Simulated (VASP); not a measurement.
Set up this calculation in VASP 6.6.1, as the native input.

- Task: single point
- Functional: LDA
- Potentials or basis: VASP PAW LDA potentials, release 64 (Au)
- Cutoff: 500 eV
- k mesh: 24 × 24 × 14
- Occupations: gaussian, width 0.15 eV
- Spin: no spin polarisation
- Dipole correction: no
- Further INCAR settings: ALGO = Normal; EDIFF = 1e-06; NBANDS = 18

The structure of Au lies in POSCAR:

```
Au
1.0
    2.9717517780      0.0000000000      0.0000000000
   -1.4858758890      2.5736125335      0.0000000000
    0.0000000000      0.0000000000      4.6016757735
Au
2
Direct
    0.3333333333      0.6666666667      0.7500000000
    0.6666666667      0.3333333333      0.2500000000
```

This isn't the form of Au at room conditions, which is fcc.

One way to write it, as run:

INCAR

```
  PREC = Accurate
  ENCUT = 500
  EDIFF = 1E-6
  ISMEAR = 0
  SIGMA = 0.15
  LREAL = F
  LASPH = T
  NELM = 120
  ALGO = Normal
  ISIF = 2
  LWAVE = F
  LCHARG = T
  LELF = T
  LVHAR = T
  NBANDS = 18
  GGA_COMPAT = F
```

KPOINTS

```
Automatic mesh
0
Gamma
  24 24 14
```

Potentials or basis: VASP PAW LDA potentials, release 64 (Au).

The run is started by

```bash
$ cat potpaw_LDA.64/Au/POTCAR > POTCAR
$ mpirun -np 1 vasp_std > vasp.out
```

Results of the run:

```yaml
Pressure: -8.5 GPa
Band_gap_on_the_k_mesh: zero (bands 11 and 12 overlap by 6.57 eV)
```

Caveat: the stress differs along the axes, from -10 to -5 GPa; spin-orbit coupling is left out, which moves the levels of the heavy elements.

It took 4.4 min on 1 thread of Oxide Virtual Turin-like Processor, with other jobs on the host, peak memory 0.3 GiB.
